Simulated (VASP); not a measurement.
A run of VASP 6.6.1 is set up as follows.

The input INCAR:

```
SYSTEM = RbPt3
  PREC = Accurate
  ENCUT = 520
  EDIFF = 1E-7
  ISMEAR = 0
  SIGMA = 0.1
  LREAL = .False.
  LASPH = .True.
  NELM = 100
  ALGO = Fast
  ISIF = 2
  LWAVE = .False.
  LCHARG = .True.
  GGA = PE
  LELF = .True.
  LVHAR = .True.
  NBANDS = 28
```

Contents of KPOINTS:

```
regular mesh
0
Gamma
  16 16 16
  0 0 0
```

File POSCAR:

```
RbPt3
1.0
   -2.1722524932      2.1722524932      4.1016455133
    2.1722524932     -2.1722524932      4.1016455133
    2.1722524932      2.1722524932     -4.1016455133
Rb Pt
1 3
Direct
    0.0000000000      0.0000000000      0.0000000000
    0.5000000000      0.5000000000      0.0000000000
    0.2500000000      0.7500000000      0.5000000000
    0.7500000000      0.2500000000      0.5000000000
```

Potentials or basis: VASP PAW PBE potentials, release 64 (Rb_sv, Pt).

Run with:

```console
$ cat potpaw_PBE.64/Rb_sv/POTCAR potpaw_PBE.64/Pt/POTCAR > POTCAR
$ mpirun -np 1 vasp_std > vasp.out
```

Problem. What does it give for the band gap on the k mesh?

Solution. Zero (an odd number of electrons rules out a gap without spin polarisation).

Problem. Predict the pressure.

Solution. 0.2 GPa.

Caveat: spin-orbit coupling is left out, which moves the levels of the heavy elements.

Run time: the PBE single point behind this (4 atoms in its input) took 23 min on one MPI rank of Intel Xeon 8481C. The host was shared with other jobs.
